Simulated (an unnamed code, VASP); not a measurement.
## GaN in VASP and in the unnamed code

```
Ga N
1.0
    -0.03658    2.11410    2.11410
     2.11410   -0.03658    2.11410
     2.11410    2.11410   -0.03658
Ga N
1 1
Direct
  0.00000 0.00000 0.00000
  0.50000 0.50000 0.50000
```

Change from the starting cell: epitaxial_111 strain +2.0%.

Alike in both runs: task single point; functional r2SCAN; k mesh 10 × 10 × 10; no spin polarisation.

|  | VASP | unnamed code |
| --- | --- | --- |
| version | VASP 6.6.1 | unnamed code |
| potentials or method | VASP PAW PBE potentials, release 64 (Ga_d, N_h) | plane waves, PAW |
| plane-wave cutoff (eV) | 1460 | 500 |
| occupations | gaussian, width 0.01 eV | fixed |
| valence electrons in the cell | 18 | 18 |

```tsv
	VASP	unnamed code	unnamed code less VASP
gap on the k mesh at the Fermi level (eV)	0.87	0.89	+0.019
pressure (GPa)	-6.6	-7.6	-0.99
traceless stress, the component that is largest in VASP (GPa)	3.76	3.77	+0.010
```

VASP's potentials were made for PBE, not for r2SCAN.

Run times:

|  | VASP | unnamed code |
| --- | --- | --- |
| wall time | not given | 1.9 s |
| run on | 1 core | 2 threads |
| processor | Intel Xeon Platinum 8375C (Ice Lake) | AMD EPYC 7R13 (Zen 3) |
| launch command | `mpirun -np 1 vasp_std > vasp.out` | `dft run input.yaml --threads 2 --pin off --max-ram 29491MiB --backend cpu --events-out ev --progress --plain --runs-dir out` |

Each run was timed once on a host shared with other jobs, which can slow it. A time includes anything else that the run computed. The unnamed code was a development build. These times show the scale of the cost.
